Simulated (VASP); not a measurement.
# Ga4As3N (P1) in VASP: a series of runs

Runs on Ga4As3N. Level: PBEsol. Tasks: single point, relaxation of volume and atoms at fixed shape.

All numbers are computed with VASP 6.6.1; they aren't measurements. Logs are shortened: lines on timing, memory, paths and dates and some standing lists are left out, and cuts for length are marked.

### 1 The cell of the first run

The typed cell holds 64 atoms: a = 10.737 Å, b = 10.737 Å, c = 10.737 Å, α = 90.00°, β = 90.00°, γ = 90.00°.

### 2 Single point, PBEsol

The input, INCAR:

```
SYSTEM = Ga4As3N
PREC = Accurate
ENCUT = 700
EDIFF = 1E-6
ISMEAR = -1
SIGMA = 0.05
LREAL = Auto
LASPH = .True.
NELM = 120
ALGO = Normal
ISIF = 2
LWAVE = .False.
LCHARG = .True.
GGA = PS
LELF = .True.
LVHAR = .True.
NBANDS = 326
ISYM = -1
GGA_COMPAT = .False.
KPAR = 1
```

The input, KPOINTS:

```
explicit points
1
Reciprocal
  0.25000000   0.25000000   0.25000000 1
```

The input, POSCAR:

```
Ga4As3N
1.0
   10.7368349422      0.0000000000      0.0000000000
    0.0000000000     10.7368349422      0.0000000000
    0.0000000000      0.0000000000     10.7368349422
Ga As N
32 24 8
Direct
    0.9719610000      0.0052150000      0.9976180000
    0.0189360000      0.9769660000      0.4755250000
    0.0356430000      0.4980790000      0.0021110000
    0.9827500000      0.4781340000      0.5244560000
    0.4720820000      0.0254760000      0.9847790000
    0.5102340000      0.0103210000      0.4950430000
    0.4831810000      0.4817980000      0.0131400000
    0.4908980000      0.4999340000      0.5019220000
    0.2547850000      0.2640030000      0.9864130000
    0.2453540000      0.2506370000      0.4990560000
    0.2281790000      0.7310180000      0.0172200000
    0.2256510000      0.7625090000      0.4736200000
    0.7690750000      0.2327220000      0.9821090000
    0.7694020000      0.2654830000      0.5275640000
    0.7724110000      0.7677490000      0.0180330000
    0.7542300000      0.7513220000      0.4990420000
    0.2272240000      0.9806740000      0.2599020000
    0.2623650000      0.0258040000      0.7758700000
    0.2438160000      0.5007480000      0.2121190000
    0.2253250000      0.4773850000      0.7701020000
    0.7718130000      0.9820150000      0.2275820000
    0.7779520000      0.0246790000      0.7684020000
    0.7503050000      0.4997450000      0.2464210000
    0.7687870000      0.4803810000      0.7418770000
    0.0020310000      0.2505100000      0.2503470000
    0.9919070000      0.2582970000      0.7750030000
    0.0155680000      0.7566150000      0.2323390000
    0.0056320000      0.7520550000      0.7482120000
    0.4737470000      0.2694710000      0.2213310000
    0.4791650000      0.2339760000      0.7728530000
    0.5009600000      0.7542980000      0.2444630000
    0.5033970000      0.7490960000      0.7541820000
    0.1233530000      0.1239420000      0.1166400000
    0.1171990000      0.1256950000      0.6328900000
    0.1239860000      0.6179130000      0.6230920000
    0.6245250000      0.1252960000      0.1167460000
    0.6291870000      0.1324560000      0.6408170000
    0.6253770000      0.6258260000      0.1176410000
    0.6320600000      0.6176770000      0.6261920000
    0.3669830000      0.3691760000      0.6371390000
    0.3638890000      0.8759370000      0.1195420000
    0.3694790000      0.8834010000      0.6234680000
    0.8831830000      0.3751680000      0.1142930000
    0.8818130000      0.8828180000      0.6241600000
    0.3674370000      0.1248830000      0.3634000000
    0.3643310000      0.6243560000      0.3607340000
    0.3636150000      0.6165130000      0.8805300000
    0.8775370000      0.1203050000      0.3769400000
    0.8867390000      0.6239550000      0.3724060000
    0.8877110000      0.6216310000      0.8819590000
    0.1240600000      0.3845610000      0.3721680000
    0.1217820000      0.8810510000      0.8856440000
    0.6215280000      0.3689480000      0.3751010000
    0.6250850000      0.3661050000      0.8765570000
    0.6334230000      0.8775050000      0.3669410000
    0.6305740000      0.8907710000      0.8831980000
    0.1277970000      0.6175960000      0.1193680000
    0.3603260000      0.3759440000      0.1090330000
    0.8809790000      0.3692110000      0.6413770000
    0.8861630000      0.8779850000      0.1202210000
    0.3648960000      0.1401470000      0.8833250000
    0.8830620000      0.1313060000      0.8783770000
    0.1261590000      0.3707200000      0.8854740000
    0.1182930000      0.8669290000      0.3586610000
```

Potentials or basis: VASP PAW PBE potentials, release 64 (Ga_d, As, N).

Command:

```bash
$ cat potpaw_PBE.64/Ga_d/POTCAR potpaw_PBE.64/As/POTCAR potpaw_PBE.64/N/POTCAR > POTCAR
$ mpirun -np 4 vasp_std > vasp.out
```

OUTCAR:

```text
SYSTEM = Ga4As3N
   PREC = Accurate
   ENCUT = 700
   EDIFF = 1E-6
   ISMEAR = -1
   LREAL = Auto
   LASPH = .True.
   NELM = 120
   ISIF = 2
   GGA = PS
   ISYM = -1

 ion  position               nearest neighbor table
   1  0.972  0.005  0.998-  62 2.09  60 2.11  52 2.41  33 2.43
   2  0.019  0.977  0.476-  64 2.03  44 2.40  48 2.41  34 2.55
   3  0.036  0.498  0.002-  57 2.05  63 2.09  43 2.42  50 2.44
   4  0.983  0.478  0.524-  59 2.03  35 2.38  51 2.45  49 2.49
   5  0.472  0.025  0.985-  61 2.01  36 2.42  41 2.45  56 2.49
   6  0.510  0.010  0.495-  55 2.38  37 2.41  45 2.42  42 2.46
[... 56 lines left out ...]
  63  0.126  0.371  0.885-  20 1.99   3 2.09   9 2.10  26 2.22
  64  0.118  0.867  0.359-  17 2.00   2 2.03  12 2.03  27 2.11

IMPORTANT INFORMATION: All symmetrisations will be switched off!
NOSYMM: (Re-)initialisation of all symmetry stuff for point group C_1.

----------------------------------------------------------------------------------------

                                     Primitive cell

  volume of cell :    1237.7383

  direct lattice vectors                    reciprocal lattice vectors
    10.736834942  0.000000000  0.000000000     0.093137317  0.000000000  0.000000000
     0.000000000 10.736834942  0.000000000     0.000000000  0.093137317  0.000000000
     0.000000000  0.000000000 10.736834942     0.000000000  0.000000000  0.093137317

  length of vectors
    10.736834942 10.736834942 10.736834942     0.093137317  0.093137317  0.093137317

  position of ions in fractional coordinates (direct lattice)
     0.971961000  0.005215000  0.997618000
     0.018936000  0.976966000  0.475525000
     0.035643000  0.498079000  0.002111000
     0.982750000  0.478134000  0.524456000
     0.472082000  0.025476000  0.984779000
     0.510234000  0.010321000  0.495043000
[... 56 lines left out ...]
     0.126159000  0.370720000  0.885474000
     0.118293000  0.866929000  0.358661000

  ion indices of the primitive-cell ions
   primitive index   ion index
                 1           1
                 2           2
                 3           3
                 4           4
                 5           5
                 6           6
[... 56 lines left out ...]
                63          63
                64          64

----------------------------------------------------------------------------------------

 KPOINTS: explicit points

Read explicit list of k-points.

 Found      1 k-points:

 Following reciprocal coordinates:
            Coordinates               Weight
  0.250000  0.250000  0.250000      1.000000
   k-points           NKPTS =      1   k-points in BZ     NKDIM =      1   number of bands    NBANDS=    328
   number of dos      NEDOS =    301   number of ions     NIONS =     64
   total plane-waves  NPLWV = 884736
   dimension x,y,z NGX =    96 NGY =   96 NGZ =   96
   dimension x,y,z NGXF=   192 NGYF=  192 NGZF=  192
   ions per type =              32  24   8
   NGX,Y,Z   is equivalent  to a cutoff of  14.86, 14.86, 14.86 a.u.
   NGXF,Y,Z  is equivalent  to a cutoff of  29.73, 29.73, 29.73 a.u.
 SYSTEM =  Ga4As3N
   PREC   = accura    normal or accurate (medium, high low for compatibility)
   ISTART =      0    job   : 0-new  1-cont  2-samecut
   ICHARG =      2    charge: 1-file 2-atom 10-const
   ISPIN  =      1    spin polarized calculation?
   LNONCOLLINEAR =      F non collinear calculations
   LSORBIT =      F    spin-orbit coupling
   LASPH  =      T    aspherical Exc in radial PAW
   ENCUT  =  700.0 eV  51.45 Ry    7.17 a.u.  23.16 23.16 23.16*2*pi/ulx,y,z
   NELM   =    120;   NELMIN=  2; NELMDL= -5     # of ELM steps
   EDIFF  = 0.1E-05   stopping-criterion for ELM
   LREAL  =      T    real-space projection
   EDIFFG = 0.1E-04   stopping-criterion for IOM
   NSW    =      0    number of steps for IOM
   IBRION =     -1    ionic relax: 0-MD 1-quasi-New 2-CG
   NFREE  =      0    steps in history (QN), initial steepest desc. (CG)
   ISIF   =      2    stress and relaxation
   ISYM   =     -1    0-nonsym 1-usesym 2-fastsym
   POTIM  = 0.5000    time-step for ionic-motion
   TEBEG  =    0.0;   TEEND  =   0.0 temperature during run
   PSTRESS=    0.0 pullay stress
   NELECT =     576.0000    total number of electrons
   NUPDOWN=      -1.0000    fix difference up-down
   EMIN   =  10.00;   EMAX   =-10.00  energy-range for DOS
   EFERMI =   0.00;   METHOD = LEGACY
   ISMEAR =    -1;   SIGMA  =   0.05  broadening in eV -4-tet -1-fermi 0-gaus
   EFERMI_NEDOS =   21; number of points for ismear=-14 and -15
   IALGO  =     38    algorithm
   IMIX   =      4    mixing-type and parameters
     AMIX     =   0.40;   BMIX     =  1.00
     AMIX_MAG =   1.60;   BMIX_MAG =  1.00
  volume/ion in A,a.u.               =      19.34       130.51
  Fermi-wavevector in a.u.,A,eV,Ry     =   1.268643  2.397387 21.897961  1.609455
  Thomas-Fermi vector in A             =   2.401727
   LORBIT       =      0    0 simple, 1 ext, 2 COOP (PROOUT), +10 PAW based schemes
   GGA     = PS    functional components
   LHFCALC =     F    Hartree Fock is set to
   AEXX    =    0.0000 exact exchange contribution
   IVDW    =     0    specifies the selected vdW correction
   LEPSILON=     F    determine dielectric tensor
   LRPA    =     F    only Hartree local field effects (RPA)
 non-spin polarized calculation
  energy-cutoff  :      700.00
  volume of cell :     1237.74
 maximum number of plane-waves:     52098
 NGX is ok and might be reduce to    96

 number of electron     576.0000010 magnetization

 Free energy of the ion-electron system (eV)
  ---------------------------------------------------
  ext. energy  EPLUGINS =         0.00000000
  ---------------------------------------------------
  free energy    TOTEN  =      -311.89319135 eV

  energy without entropy =     -311.87994298  energy(sigma->0) =     -311.88656717

 E-fermi :   4.5800     XC(G=0): -10.2508

 val. band max:        4.3574644828   @ k =   0.2500   0.2500   0.2500
 cond. band min:       4.8003594389   @ k =   0.2500   0.2500   0.2500
 fundamental gap:      0.4428949561
 Fermi energy:         4.5799821559

 k-point     1 :       0.2500    0.2500    0.2500
  band No.  band energies     occupation
      1     -11.7504      2.00000
      2     -11.7271      2.00000
      3     -11.6010      2.00000
      4     -11.5626      2.00000
      5     -11.4987      2.00000
      6     -11.4553      2.00000
[... 292 lines left out ...]
    299       6.4483      0.00000
    300       6.5240      0.00000
 [bands above 300 left out]

------------------------ aborting loop because EDIFF is reached ----------------------------------------

  FORCE on cell =-STRESS in cart. coord.  units (eV):
  Direction    XX          YY          ZZ          XY          YZ          ZX
  --------------------------------------------------------------------------------------
  -------------------------------------------------------------------------------------
  Total       -0.8743758      2.0798900      2.0591576     -6.1465517     -6.4789974     -5.6657753
  in kB       -1.1318265      2.6922918      2.6654549     -7.9563392     -8.3866701     -7.3340032
  external PRESSURE =       1.4086400 kB  Pullay stress =       0.0000000 kB

 VOLUME and BASIS-vectors are now :
 -----------------------------------------------------------------------------
  energy-cutoff  :      700.00
  volume of cell :     1237.74
      direct lattice vectors                 reciprocal lattice vectors
    10.736834942  0.000000000  0.000000000     0.093137317  0.000000000  0.000000000
     0.000000000 10.736834942  0.000000000     0.000000000  0.093137317  0.000000000
     0.000000000  0.000000000 10.736834942     0.000000000  0.000000000  0.093137317

 POSITION                                       TOTAL-FORCE (eV/Angst)
 -----------------------------------------------------------------------------------
     10.43578      0.05599     10.71126        -0.018466      0.000927     -0.003464
      0.20331     10.48952      5.10563         0.025856     -0.006360     -0.007992
      0.38269      5.34779      0.02267         0.016792      0.007663      0.005052
     10.55162      5.13365      5.63100        -0.010571     -0.006005      0.009980
      5.06867      0.27353     10.57341        -0.007656      0.010630     -0.009880
      5.47830      0.11081      5.31519         0.004044     -0.001056     -0.004731
[... 56 lines left out ...]
      1.35455      3.98036      9.50719        -0.000302      0.008515     -0.000844
      1.27009      9.30807      3.85088         0.009650      0.006981      0.009928
 -----------------------------------------------------------------------------------
    total drift:                               -0.000691      0.014294      0.001734

  FREE ENERGIE OF THE ION-ELECTRON SYSTEM (eV)
  ---------------------------------------------------
  free  energy   TOTEN  =      -311.8931913533 eV

  energy  without entropy=     -311.8799429841  energy(sigma->0) =     -311.88656717
```

Run time: 7.1 min. Hardware: 4 MPI ranks of Intel Xeon 6975P-C (Granite Rapids), shared host; peak memory 0.7 GiB.

Results:

```yaml
Free_energy: -311.8932 eV
Pressure: 0.1 GPa
Largest_force: 0.029 eV/Å
```

Forces on the atoms (eV/Å):
```
Ga  -0.018  0.001 -0.003
Ga   0.026 -0.006 -0.008
Ga   0.017  0.008  0.005
Ga  -0.011 -0.006  0.010
Ga  -0.008  0.011 -0.010
Ga   0.004 -0.001 -0.005
Ga  -0.008 -0.008  0.003
Ga  -0.002  0.005  0.007
Ga   0.001  0.011 -0.007
Ga   0.007  0.001  0.000
Ga  -0.013 -0.011  0.012
Ga  -0.001  0.006 -0.003
Ga   0.012 -0.008 -0.010
Ga   0.016  0.012 -0.002
Ga   0.009  0.008  0.002
Ga   0.003 -0.003  0.002
Ga  -0.015 -0.011  0.012
Ga   0.004  0.013  0.007
Ga  -0.003 -0.002 -0.018
Ga  -0.001 -0.021  0.010
Ga   0.006  0.000 -0.019
Ga   0.011  0.009  0.015
Ga   0.003 -0.003  0.017
Ga   0.010 -0.015 -0.004
Ga   0.006 -0.006  0.003
Ga  -0.006  0.009  0.004
Ga   0.002 -0.002 -0.008
Ga   0.005  0.000  0.009
Ga  -0.009  0.008 -0.008
Ga  -0.014 -0.016  0.019
Ga  -0.007  0.005  0.010
Ga   0.000 -0.004  0.008
As   0.006 -0.011 -0.006
As   0.003 -0.008 -0.009
As  -0.002  0.001 -0.013
As   0.013 -0.011  0.008
As  -0.008  0.008 -0.003
As  -0.008  0.002 -0.003
As  -0.006  0.005 -0.003
As  -0.001 -0.001 -0.001
As  -0.005  0.005 -0.003
As  -0.002 -0.004  0.000
As  -0.005  0.004 -0.003
As  -0.007  0.000 -0.002
As   0.006 -0.003 -0.004
As  -0.002  0.001 -0.002
As  -0.001 -0.013 -0.003
As  -0.009 -0.004  0.001
As   0.005  0.001  0.001
As  -0.005  0.000 -0.001
As  -0.003  0.008 -0.005
As   0.001  0.004 -0.002
As   0.000 -0.002  0.002
As   0.003  0.003 -0.004
As  -0.013  0.005  0.001
As   0.006 -0.003  0.001
N    0.015 -0.010 -0.012
N    0.003  0.010 -0.005
N   -0.010  0.015 -0.001
N   -0.004  0.009 -0.004
N    0.006 -0.003  0.001
N   -0.017 -0.004  0.014
N    0.000  0.009 -0.001
N    0.010  0.007  0.010
```

Levels at points of the mesh, in eV from the Fermi level:
```csv
k point,band 284,band 285,band 286,band 287,band 288,band 289,band 290,band 291,band 292,band 293
"(0.25, 0.25, 0.25)",-0.89,-0.63,-0.60,-0.38,-0.22,0.22,0.75,0.93,1.22,1.29
```

Caveat: the PAW data sets were made with another functional, which shifts forces and pressure a little.

(Part 1 of 2 ends here.)
